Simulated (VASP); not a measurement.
Input of a VASP 6.6.1 run:

File INCAR:

```
SYSTEM = HfIBr
PREC = Accurate ; ENCUT = 520
EDIFF = 1E-6 ; ISMEAR = 0
SIGMA = 0.1 ; LREAL = .False.
LASPH = .True. ; NELM = 100
ALGO = Normal ; ISIF = 2
LWAVE = .False. ; LCHARG = .False.
LDIPOL = .True. ; IDIPOL = 3
DIPOL = 0.5 0.5 0.500 ; GGA = PE
IVDW = 12 ; IBRION = 2
NSW = 60 ; EDIFFG = -0.01
```

File KPOINTS:

```
regular mesh
0
Gamma
  15 15 1
  0 0 0
```

File POSCAR:

```
HfIBr
1.0
    3.7160459222      0.0000000000      0.0000000000
   -1.8580229611      3.0649430193      0.0000000000
    0.0000000000      0.0000000000     32.0000000000
Hf Br I
1 1 1
Direct
    0.0000000000      0.0000000000      0.5019604540
    0.3333333333      0.6666666667      0.5607787293
    0.6666666667      0.3333333333      0.4372608166
```

Potentials or basis: VASP PAW PBE potentials, release 64 (Hf_pv, Br, I).

The run is started by

```sh
$ cat potpaw_PBE.64/Hf_pv/POTCAR potpaw_PBE.64/Br/POTCAR potpaw_PBE.64/I/POTCAR > POTCAR
$ mpirun -np 1 vasp_std > vasp.out
```

**Question.** Estimate the band gap on the k mesh.

**Answer.** Zero (bands 12 and 13 overlap by 0.43 eV).

**Question.** Estimate the energy gained by relaxing.

**Answer.** 6.0 meV/atom.

**Question.** Estimate the dispersion energy per atom.

**Answer.** -0.272 eV.

Final structure:
```yaml
crystal:
  lattice:
    - [3.71605, 0.00000, 0.00000]
    - [-1.85802, 3.06494, 0.00000]
    - [0.00000, 0.00000, 32.00000]
  atoms:
    - { symbol: Hf, position: [0.00016, 0.00031, 0.50194] }
    - { symbol: Br, position: [0.33899, 0.67799, 0.55928] }
    - { symbol: I, position: [0.66085, 0.32170, 0.43878] }
```

Caveat: the cell differs from its parent crystal (strain along x +0.050); spin-orbit coupling is left out, which moves the levels of the heavy elements.

Time and hardware: the PBE+D3(BJ) relaxation behind this (3 atoms in its input) took 17 min of wall time on one MPI rank of Intel Xeon 6975P-C (Granite Rapids). The host was shared, so the time is rough.
